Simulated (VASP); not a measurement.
# PbS (C2/m) in VASP: single point with r2SCAN

Aim: the single point of PbS with r2SCAN.

All numbers are computed with VASP 6.6.1; they aren't measurements. Logs are shortened: lines on timing, memory, paths and dates and some standing lists are left out, and cuts for length are marked.

### 1 The cell of the first run

Symmetry: C2/m, No. 12, monoclinic system. Conventional cell: a = 5.940 Å, b = 5.938 Å, c = 4.270 Å, α = 90.00°, β = 133.70°, γ = 90.00°. Pb (site symmetry 2/m) has 6 S at 2.97 to 3.09 Å within 3.9 Å. Within 3.9 Å of S (site symmetry 2/m) lie 6 Pb at 2.97 to 3.09 Å.

### 2 Single point, r2SCAN (uniaxial z strain +3.7%)

Input file POSCAR:

```
PbS
1.0
    2.9546766125     -2.9689065328      0.2993204855
    2.9546766125      2.9689065328      0.2993204855
   -0.5836033582      0.0000000000      6.1472211266
Pb S
2 2
Direct
    0.7499848290      0.7499848290      0.7500022824
    0.2500151710      0.2500151710      0.2499977176
    0.2500755424      0.2500755424      0.7500279570
    0.7499244576      0.7499244576      0.2499720430
```

Input file INCAR.step1:

```
PREC = Accurate ; ENCUT = 520
ISMEAR = 0 ; SIGMA = 0.01
LREAL = F ; LASPH = T
NELM = 60 ; NBANDS = 28
GGA = PE ; ALGO = Normal
EDIFF = 1E-4 ; LWAVE = T
LCHARG = F
```

Input file INCAR.step2:

```
PREC = Accurate ; ENCUT = 520
EDIFF = 1E-6 ; ISMEAR = 0
SIGMA = 0.01 ; LREAL = F
LASPH = T ; NELM = 60
ALGO = Normal ; ISIF = 2
LWAVE = F ; LCHARG = F
METAGGA = R2SCAN ; LMIXTAU = T
NBANDS = 28 ; ISTART = 1
```

Input file KPOINTS:

```
Automatic mesh
0
Gamma
  6 6 4
```

Potentials or basis: VASP PAW PBE potentials, release 64 (Pb_d, S).

Launch:

```console
cat potpaw_PBE.64/Pb_d/POTCAR potpaw_PBE.64/S/POTCAR > POTCAR
cp INCAR.step1 INCAR
mpirun -np 1 vasp_std > vasp.out
cp INCAR.step2 INCAR
mpirun -np 1 vasp_std > vasp.out
```

OUTCAR:

```text
PREC = Accurate
   ENCUT = 520
   EDIFF = 1E-6
   ISMEAR = 0
   LREAL = F
   LASPH = T
   NELM = 60
   ISIF = 2
   METAGGA = R2SCAN
   ISTART = 1

 ion  position               nearest neighbor table
   1  0.750  0.750  0.750-   3 2.97   3 2.97   3 2.97   3 2.97   4 3.09   4 3.09
   2  0.250  0.250  0.250-   4 2.97   4 2.97   4 2.97   4 2.97   3 3.09   3 3.09
   3  0.250  0.250  0.750-   1 2.97   1 2.97   1 2.97   1 2.97   2 3.09   2 3.09
   4  0.750  0.750  0.250-   2 2.97   2 2.97   2 2.97   2 2.97   1 3.09   1 3.09

  LATTYP: Found a base centered monoclinic cell.
 ALAT       =     5.9395981809
 B/A-ratio  =     0.9996994552
 C/A-ratio  =     1.0396093794
 COS(beta)  =    -0.0063054527

  Lattice vectors:

 A1 = (  -2.9546766125,   2.9689065328,  -0.2993204855)
 A2 = (  -2.9546766125,  -2.9689065328,  -0.2993204855)
 A3 = (  -0.5836033582,   0.0000000000,   6.1472211266)

Analysis of symmetry for initial positions (statically):
=====================================================================
 Subroutine PRICEL returns:
 Original cell was already a primitive cell.

 Routine SETGRP: Setting up the symmetry group for a
 base centered monoclinic supercell.

 Subroutine GETGRP returns: Found  4 space group operations
 (whereof  4 operations were pure point group operations)
 out of a pool of  4 trial point group operations.

The static configuration has the point symmetry C_2h.

Analysis of symmetry for dynamics (positions and initial velocities):
=====================================================================
 Subroutine PRICEL returns:
 Original cell was already a primitive cell.

 Routine SETGRP: Setting up the symmetry group for a
 base centered monoclinic supercell.

 Subroutine GETGRP returns: Found  4 space group operations
 (whereof  4 operations were pure point group operations)
 out of a pool of  4 trial point group operations.

The dynamic configuration has the point symmetry C_2h.

 Subroutine INISYM returns: Found  4 space group operations
 (whereof  4 operations are pure point group operations),
 and found     1 'primitive' translations

----------------------------------------------------------------------------------------

                                     Primitive cell

  volume of cell :     108.8860

  direct lattice vectors                    reciprocal lattice vectors
     2.954676613 -2.968906533  0.299320486     0.167611244 -0.168412173  0.015912635
     2.954676613  2.968906533  0.299320486     0.167611244  0.168412173  0.015912635
    -0.583603358  0.000000000  6.147221127    -0.016322653  0.000000000  0.161125495

  length of vectors
     4.199299065  4.199299065  6.174861979     0.238137357  0.238137357  0.161950159

  position of ions in fractional coordinates (direct lattice)
     0.749984829  0.749984829  0.750002282
     0.250015171  0.250015171  0.249997718
     0.250075542  0.250075542  0.750027957
     0.749924458  0.749924458  0.249972043

  ion indices of the primitive-cell ions
   primitive index   ion index
                 1           1
                 2           2
                 3           3
                 4           4

----------------------------------------------------------------------------------------

 KPOINTS: Automatic mesh

Automatic generation of k-mesh.
 Grid dimensions read from file:
 generate k-points for:    6    6    4

 Generating k-lattice:

  Cartesian coordinates                     Fractional coordinates (reciprocal lattice)
     0.027935207 -0.028068695  0.002652106     0.166666667 -0.000000000  0.000000000
     0.027935207  0.028068695  0.002652106    -0.000000000  0.166666667  0.000000000
    -0.004080663  0.000000000  0.040281374     0.000000000  0.000000000  0.250000000

  Length of vectors
     0.039689560  0.039689560  0.040487540

  Shift w.r.t. Gamma in fractional coordinates (k-lattice)
     0.000000000  0.000000000  0.000000000

 Subroutine IBZKPT returns following result:
 ===========================================

 Found     47 irreducible k-points:

 Following reciprocal coordinates:
            Coordinates               Weight
  0.000000  0.000000  0.000000      1.000000
  0.166667  0.000000 -0.000000      4.000000
  0.333333 -0.000000 -0.000000      4.000000
  0.500000  0.000000 -0.000000      2.000000
  0.166667  0.166667  0.000000      2.000000
  0.333333  0.166667 -0.000000      4.000000
[... 16 lines left out ...]
 -0.333333  0.166667  0.250000      4.000000
 -0.166667  0.166667  0.250000      4.000000
 [... further k-points ...]
   k-points           NKPTS =     47   k-points in BZ     NKDIM =     47   number of bands    NBANDS=     28
   number of dos      NEDOS =    301   number of ions     NIONS =      4
   total plane-waves  NPLWV =  49152
   dimension x,y,z NGX =    32 NGY =   32 NGZ =   48
   dimension x,y,z NGXF=    64 NGYF=   64 NGZF=   96
   ions per type =               2   2
   NGX,Y,Z   is equivalent  to a cutoff of  12.67, 12.67, 12.92 a.u.
   NGXF,Y,Z  is equivalent  to a cutoff of  25.34, 25.34, 25.85 a.u.
 SYSTEM =  unknown system
   PREC   = accura    normal or accurate (medium, high low for compatibility)
   ISTART =      1    job   : 0-new  1-cont  2-samecut
   ICHARG =      0    charge: 1-file 2-atom 10-const
   ISPIN  =      1    spin polarized calculation?
   LNONCOLLINEAR =      F non collinear calculations
   LSORBIT =      F    spin-orbit coupling
   LASPH  =      T    aspherical Exc in radial PAW
   ENCUT  =  520.0 eV  38.22 Ry    6.18 a.u.   7.81  7.81 11.48*2*pi/ulx,y,z
   NELM   =     60;   NELMIN=  2; NELMDL=  0     # of ELM steps
   EDIFF  = 0.1E-05   stopping-criterion for ELM
   LREAL  =      F    real-space projection
   EDIFFG = 0.1E-04   stopping-criterion for IOM
   NSW    =      0    number of steps for IOM
   IBRION =     -1    ionic relax: 0-MD 1-quasi-New 2-CG
   NFREE  =      0    steps in history (QN), initial steepest desc. (CG)
   ISIF   =      2    stress and relaxation
   ISYM   =      2    0-nonsym 1-usesym 2-fastsym
   POTIM  = 0.5000    time-step for ionic-motion
   TEBEG  =    0.0;   TEEND  =   0.0 temperature during run
   PSTRESS=    0.0 pullay stress
   NELECT =      40.0000    total number of electrons
   NUPDOWN=      -1.0000    fix difference up-down
   EMIN   =  10.00;   EMAX   =-10.00  energy-range for DOS
   EFERMI =   0.00;   METHOD = LEGACY
   ISMEAR =     0;   SIGMA  =   0.01  broadening in eV -4-tet -1-fermi 0-gaus
   EFERMI_NEDOS =   21; number of points for ismear=-14 and -15
   IALGO  =     38    algorithm
   IMIX   =      4    mixing-type and parameters
     AMIX     =   0.40;   BMIX     =  1.00
     AMIX_MAG =   1.60;   BMIX_MAG =  1.00
  volume/ion in A,a.u.               =      27.22       183.70
  Fermi-wavevector in a.u.,A,eV,Ry     =   1.172476  2.215659 18.703940  1.374701
  Thomas-Fermi vector in A             =   2.308904
   LORBIT       =      0    0 simple, 1 ext, 2 COOP (PROOUT), +10 PAW based schemes
   METAGGA = R2SCAN    functional components
   LHFCALC =     F    Hartree Fock is set to
   AEXX    =    0.0000 exact exchange contribution
   IVDW    =     0    specifies the selected vdW correction
   LEPSILON=     F    determine dielectric tensor
   LRPA    =     F    only Hartree local field effects (RPA)
 non-spin polarized calculation
 Gauss-broadening in eV      SIGMA  =   0.01
  energy-cutoff  :      520.00
  volume of cell :      108.89
 maximum number of plane-waves:      2952
   NGX = 15   NGY = 15   NGZ = 23

 number of electron      39.9999997 magnetization

 Free energy of the ion-electron system (eV)
  ---------------------------------------------------
  ext. energy  EPLUGINS =         0.00000000
  ---------------------------------------------------
  free energy    TOTEN  =      -131.17571567 eV

  energy without entropy =     -131.17571567  energy(sigma->0) =     -131.17571567

 E-fermi :   5.2560     XC(G=0): -10.0381

 val. band max:        5.1421024759   @ k =   0.5000  -0.0000   0.5000
 cond. band min:       5.8494756768   @ k =   0.5000  -0.0000   0.5000
 fundamental gap:      0.7073732010
 Fermi energy:         5.2559870782

 k-point     1 :       0.0000    0.0000    0.0000
  band No.  band energies     occupation
      1     -12.3651      2.00000
      2     -12.2482      2.00000
      3     -12.2442      2.00000
      4     -12.2437      2.00000
      5     -12.2402      2.00000
      6     -12.2298      2.00000
[... 20 lines left out ...]
     27      11.2365      0.00000
     28      12.2369      0.00000

 k-point     2 :       0.1667    0.0000   -0.0000
  band No.  band energies     occupation
      1     -12.3468      2.00000
      2     -12.2445      2.00000
      3     -12.2407      2.00000
      4     -12.2396      2.00000
      5     -12.2384      2.00000
      6     -12.2204      2.00000
[... 20 lines left out ...]
     27      11.3095      0.00000
     28      12.3279      0.00000

 k-point     3 :       0.3333   -0.0000   -0.0000
  band No.  band energies     occupation
      1     -12.3066      2.00000
      2     -12.2483      2.00000
      3     -12.2434      2.00000
      4     -12.2310      2.00000
      5     -12.2251      2.00000
      6     -12.2203      2.00000
[... 20 lines left out ...]
     27      12.9184      0.00000
     28      13.0204      0.00000

 k-point     4 :       0.5000    0.0000   -0.0000
  band No.  band energies     occupation
      1     -12.2699      2.00000
      2     -12.2698      2.00000
      3     -12.2357      2.00000
      4     -12.2357      2.00000
      5     -12.2285      2.00000
      6     -12.2285      2.00000
[... 20 lines left out ...]
     27      14.1078      0.00000
     28      14.1097      0.00000

 k-point     5 :       0.1667    0.1667    0.0000
  band No.  band energies     occupation
      1     -12.3347      2.00000
      2     -12.2492      2.00000
      3     -12.2409      2.00000
      4     -12.2333      2.00000
      5     -12.2289      2.00000
      6     -12.2200      2.00000
[... 20 lines left out ...]
     27      11.0565      0.00000
     28      12.5688      0.00000

 k-point     6 :       0.3333    0.1667   -0.0000
  band No.  band energies     occupation
      1     -12.3108      2.00000
      2     -12.2642      2.00000
      3     -12.2518      2.00000
      4     -12.2324      2.00000
      5     -12.2250      2.00000
      6     -12.2224      2.00000
[... 463 lines left out ...]
      5     -12.2345      2.00000
      6     -12.2249      2.00000
[... 20 lines left out ...]
     27      11.8622      0.00000
     28      13.7148      0.00000

 k-point    22 :       0.5000    0.1667    0.2500
  band No.  band energies     occupation
      1     -12.2792      2.00000
      2     -12.2787      2.00000
      3     -12.2411      2.00000
      4     -12.2405      2.00000
      5     -12.2386      2.00000
      6     -12.2380      2.00000
[... 20 lines left out ...]
     27      12.4232      0.00000
     28      12.4376      0.00000

 k-point    23 :      -0.3333    0.1667    0.2500
  band No.  band energies     occupation
      1     -12.2951      2.00000
      2     -12.2574      2.00000
      3     -12.2449      2.00000
      4     -12.2403      2.00000
      5     -12.2346      2.00000
      6     -12.2249      2.00000
[... 20 lines left out ...]
     27      11.8579      0.00000
     28      13.7140      0.00000

 k-point    24 :      -0.1667    0.1667    0.2500
  band No.  band energies     occupation
      1     -12.3147      2.00000
      2     -12.2465      2.00000
      3     -12.2427      2.00000
      4     -12.2353      2.00000
      5     -12.2277      2.00000
      6     -12.2220      2.00000
[... 20 lines left out ...]
     27      12.3082      0.00000
     28      12.5299      0.00000

 [... further k-points ...]

------------------------ aborting loop because EDIFF is reached ----------------------------------------

  FORCE on cell =-STRESS in cart. coord.  units (eV):
  Direction    XX          YY          ZZ          XY          YZ          ZX
  --------------------------------------------------------------------------------------
  -------------------------------------------------------------------------------------
  Total        0.1922374      0.2245304     -2.3404415      0.0000000      0.0000000      0.1614283
  in kB        2.8286311      3.3037976    -34.4378610      0.0000000      0.0000000      2.3752980
  external PRESSURE =      -9.4351441 kB  Pullay stress =       0.0000000 kB

 VOLUME and BASIS-vectors are now :
 -----------------------------------------------------------------------------
  energy-cutoff  :      520.00
  volume of cell :      108.89
      direct lattice vectors                 reciprocal lattice vectors
     2.954676613 -2.968906533  0.299320486     0.167611244 -0.168412173  0.015912635
     2.954676613  2.968906533  0.299320486     0.167611244  0.168412173  0.015912635
    -0.583603358  0.000000000  6.147221127    -0.016322653  0.000000000  0.161125495

 POSITION                                       TOTAL-FORCE (eV/Angst)
 -----------------------------------------------------------------------------------
      3.99422      0.00000      5.05940        -0.000039      0.000000      0.000219
      1.33153      0.00000      1.68646         0.000039      0.000000     -0.000219
      1.04007      0.00000      4.76029        -0.000295      0.000000      0.000019
      4.28568      0.00000      1.98557         0.000295      0.000000     -0.000019
 -----------------------------------------------------------------------------------
    total drift:                                0.000000      0.000000     -0.000000

  FREE ENERGIE OF THE ION-ELECTRON SYSTEM (eV)
  ---------------------------------------------------
  free  energy   TOTEN  =      -131.1757156695 eV

  energy  without entropy=     -131.1757156695  energy(sigma->0) =     -131.17571567
```

Run time: 3.2 min. Hardware: 1 thread of Intel Xeon Platinum 8488C (Sapphire Rapids), shared host; peak memory 0.3 GiB.

Results:

```
Free energy            : -131.1757 eV
Pressure               : -0.9 GPa
Band gap on the k mesh : 0.71 eV
```

Stress tensor (GPa, compression positive):
```
 0.28  0.00  0.24
 0.00  0.33  0.00
 0.24  0.00 -3.44
```

Caveat: the cell differs from its parent crystal (uniaxial z strain +3.7%); the PAW data sets were made with another functional, which shifts forces and pressure a little; spin-orbit coupling is left out, which moves the levels of the heavy elements.
